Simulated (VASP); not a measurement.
A run of VASP 6.6.1 is set up as follows.

Contents of INCAR:

```
SYSTEM = Zr
ALGO = Normal
EDIFF = 1E-7
ENCUT = 520
GGA = PE
ISIF = 2
ISMEAR = -1
LASPH = .True.
LCHARG = .False.
LREAL = .False.
LWAVE = .False.
NBANDS = 25
NELM = 60
PREC = Accurate
SIGMA = 0.1
```

File KPOINTS:

```
k-points
0
Gamma
  8 8 11
  0 0 0
```

POSCAR

```
Zr
1.0
    5.2413148225      0.0000000000      0.0000000000
   -2.6206574113      4.5391117855      0.0000000000
    0.0000000000      0.0000000000      3.2656801976
Zr
3
Direct
    0.0000000000      1.0000000000      1.0000000000
    0.3333333333      0.6666666667      0.5000000000
    0.6666666667      0.3333333333      0.5000000000
```

Potentials or basis: VASP PAW PBE potentials, release 64 (Zr_sv).

Run with:

```bash
$ cat potpaw_PBE.64/Zr_sv/POTCAR > POTCAR
$ mpirun -np 1 vasp_std > vasp.out
```

(1) Predict the band gap on the k mesh.

(2) What does it give for the pressure?

## Answers

(1) zero (bands 18 and 19 overlap by 0.47 eV).

(2) -8.8 GPa.

Caveat: the cell stands under tension.

Time and hardware: the PBE single point behind this (3 atoms in its input) took 86 s of wall time on one MPI rank of Intel Xeon 8481C. The host was shared, so the time is rough.
